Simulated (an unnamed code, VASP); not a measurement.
## One calculation of O, two programs

```
O
1.0
     9.00000    0.00000    0.00000
     0.00000    9.50000    0.00000
     0.00000    0.00000   10.00000
O
2
Direct
  0.50000 0.50000 0.43973
  0.50000 0.50000 0.56027
```

Alike in both runs: functional r2SCAN; k mesh 1 × 1 × 1; occupations fermi-dirac, width 0.05 eV; collinear spin.

The unnamed code relaxed the structure, and its values are those at the end. VASP's run is a single point on that final structure, the one shown.

|  | VASP | unnamed code |
| --- | --- | --- |
| version | VASP 6.6.1 | unnamed code |
| potentials or method | VASP PAW PBE potentials, release 64 (O_h), cutoff 1100 eV | plane waves, PAW |
| valence electrons in the cell | 12 | 12 |

```tsv
	VASP	unnamed code	unnamed code less VASP
rms of the force components (eV/Å)	0.042	0.000	-0.0412
net moment per atom (μB)	1.00	1.00	0.000
size of the moment on the site where the two differ most (μB)	0.65	0.57	-0.074
```

VASP's potentials were made for PBE, not for r2SCAN. Site moments also hang on the region over which each program counts them. The unnamed code's warnings: end state compared, stress scf threshold loose.

Cost of the runs:

|  | unnamed code | VASP |
| --- | --- | --- |
| wall time | 13 min | not given |
| run on | 1 thread | 1 core |
| processor | Arm Neoverse V1 | AMD EPYC 7R43 (Zen 3) |
| launch command | not recorded | `mpirun -np 1 vasp_gam > vasp.out` |

Each run was timed once on a shared host, so it is rough. The unnamed code's time covers its whole relaxation, of 5 steps. The unnamed code was a development build. These times show the scale of the cost.
